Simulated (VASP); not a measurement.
Set up this calculation in VASP 6.6.1, as the native input.

- Task: single point
- Functional: LDA
- Potentials or basis: VASP PAW LDA potentials, release 64 (Zn, Se)
- Cutoff: 500 eV
- k mesh: 8 × 8 × 8
- Occupations: gaussian, width 0.01 eV
- Spin: no spin polarisation
- Dipole correction: no
- Further INCAR settings: ALGO = Normal; EDIFF = 1e-06; NBANDS = 16

The structure of ZnSe lies in POSCAR:

```
ZnSe
1.0
    0.0000000000      2.8022040956      2.8022040956
    2.8022040956      0.0000000000      2.8022040956
    2.8022040956      2.8022040956      0.0000000000
Zn Se
1 1
Direct
    0.0000000000      0.0000000000      0.0000000000
    0.2500000000      0.2500000000      0.2500000000
```

The input as run:

INCAR

```
SYSTEM = ZnSe
  ALGO = Normal
  EDIFF = 1E-6
  ENCUT = 500
  GGA_COMPAT = .False.
  ISIF = 2
  ISMEAR = 0
  LASPH = .True.
  LCHARG = .False.
  LREAL = .False.
  LWAVE = .False.
  NBANDS = 16
  NELM = 120
  PREC = Accurate
  SIGMA = 0.01
```

KPOINTS

```
k-points
0
Gamma
  8 8 8
  0 0 0
```

Potentials or basis: VASP PAW LDA potentials, release 64 (Zn, Se).

Launch:

```console
$ cat potpaw_LDA.64/Zn/POTCAR potpaw_LDA.64/Se/POTCAR > POTCAR
$ mpirun -np 1 vasp_std > vasp.out
```

It gave:

```yaml
Pressure: -1.0 GPa
Band_gap_on_the_k_mesh: 1.21 eV
```

It took 40 s on 1 thread of Intel Xeon 8259CL, with other jobs on the host, peak memory 0.12 GiB.
